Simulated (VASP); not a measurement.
A run of VASP 6.6.1 is set up as follows.

File INCAR:

```
SYSTEM = Ba
PREC = Accurate ; ENCUT = 520
EDIFF = 1E-6 ; ISMEAR = 0
SIGMA = 0.1 ; LREAL = .False.
LASPH = .True. ; NELM = 60
ALGO = Fast ; ISIF = 2
LWAVE = .False. ; LCHARG = .True.
GGA = PE ; LELF = .True.
LVHAR = .True. ; NBANDS = 11
```

File KPOINTS:

```
Automatic mesh
0
Gamma
  14 14 14
  0 0 0
```

Contents of POSCAR:

```
Ba
1.0
    3.9501049402      0.0000000000      0.0000000000
    0.0000000000      3.9501049402      0.0000000000
    0.0000000000      0.0000000000      3.9446882741
Ba
1
Direct
    0.0000000000      0.0000000000      0.0000000000
```

Potentials or basis: VASP PAW PBE potentials, release 64 (Ba_sv).

The run is started by

```bash
$ cat potpaw_PBE.64/Ba_sv/POTCAR > POTCAR
$ mpirun -np 1 vasp_std > vasp.out
```

(1) Predict the band gap on the k mesh.

(2) What does it give for the pressure?

## Answers

(1) zero (bands 5 and 6 overlap by 0.09 eV).

(2) 0.1 GPa.

Caveat: spin-orbit coupling is left out, which moves the levels of the heavy elements.

The PBE single point behind this took 3.7 min (wall time) on one MPI rank of Intel Xeon 8259CL. The host was shared with other jobs, which can slow a run.
